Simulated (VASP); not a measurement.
Write the native input for VASP 6.6.1 that does the following.

```yaml
Task: single point
Functional: HSE06
Potentials_or_basis: VASP PAW PBE potentials, release 64 (Mo_sv, Se)
Cutoff: 400 eV
k_mesh: 6 × 6 × 1
Occupations: fermi-dirac, width 0.02 eV
Spin: no spin polarisation
Dipole_correction: yes
Grid_for_exact_exchange_PRECFOCK: Normal
Further_INCAR_settings: ALGO = Normal; EDIFF = 1e-06; NBANDS = 20
Share_of_exact_exchange: 0.25
Screening_parameter: 0.2079 1/Å
```

The system is MoSe2, a slab with vacuum.

```xyz
3
Lattice="3.3072 0.0000 0.0000 -1.6536 2.8641 0.0000 0.0000 0.0000 30.4799" Properties=species:S:1:pos:R:3 pbc="T T T"
Mo    0.0000    0.0000    9.0000
Se    0.0000    1.9094   10.6867
Se    1.6536    0.9547    7.3133
```

These files were run (other wordings do the same):

POSCAR

```
MoSe2
1.0
    3.3072191148      0.0000000000      0.0000000000
   -1.6536095574      2.8641357693      0.0000000000
    0.0000000000      0.0000000000     30.4799128456
Mo Se
1 2
Direct
    0.0000000000      0.0000000000      0.2952764349
    0.3333333333      0.6666666667      0.3506143053
    0.6666666667      0.3333333333      0.2399385645
```

INCAR.step1

```
ALGO     = Normal         # electronic algorithm
DIPOL    = 0.5 0.5 0.295
EDIFF    = 1E-5           # SCF threshold, eV
ENCUT    = 400            # plane-wave cutoff, eV
GGA      = PE             # functional
GGA_COMPAT= False        
IDIPOL   = 3            
ISIF     = 2              # what is computed and relaxed
ISMEAR   = -1             # smearing method
LASPH    = True           # aspherical terms in the spheres
LDIPOL   = True         
LREAL    = False          # projectors in reciprocal space
LWAVE    = True           # write WAVECAR
NBANDS   = 20             # bands
NELM     = 120            # most SCF steps
NELMDL   = -8           
PREC     = Accurate       # precision mode
SIGMA    = 0.02           # smearing width, eV
```

INCAR.step2

```
ALGO     = Normal         # electronic algorithm
DIPOL    = 0.5 0.5 0.295
EDIFF    = 1E-6           # SCF threshold, eV
ENCUT    = 400            # plane-wave cutoff, eV
GGA      = PE             # functional
GGA_COMPAT= False        
HFSCREEN = 0.2079         # screening, 1/A
IDIPOL   = 3            
ISIF     = 2              # what is computed and relaxed
ISMEAR   = -1             # smearing method
ISTART   = 1            
LASPH    = True           # aspherical terms in the spheres
LCHARG   = True           # write CHGCAR
LDIPOL   = True         
LELF     = True           # ELF
LHFCALC  = True           # exact exchange
LREAL    = False          # projectors in reciprocal space
LVACPOTAV= True         
LVHAR    = True         
LWAVE    = False          # write WAVECAR
NBANDS   = 20             # bands
NELM     = 120            # most SCF steps
PREC     = Accurate       # precision mode
PRECFOCK = Normal       
SIGMA    = 0.02           # smearing width, eV
```

KPOINTS

```
k-points
0
Gamma
  6 6 1
```

Potentials or basis: VASP PAW PBE potentials, release 64 (Mo_sv, Se).

Command:

```sh
$ cat potpaw_PBE.64/Mo_sv/POTCAR potpaw_PBE.64/Se/POTCAR > POTCAR
$ cp INCAR.step1 INCAR
$ mpirun -np 1 vasp_std > vasp.out
$ cp INCAR.step2 INCAR
$ mpirun -np 1 vasp_std > vasp.out
```

It gave:

```
Largest force          : 0.188 eV/Å
Band gap on the k mesh : zero (bands 13 and 14 overlap by 0.28 eV)
```

Caveat: the k points lie up to 0.37 Å⁻¹ apart; the PAW data sets were made with another functional, which shifts forces and pressure a little.

Wall time 29 min on 1 thread of Intel(R) Xeon(R) Platinum 8488C (Sapphire Rapids) (shared host), peak memory 0.46 GiB.
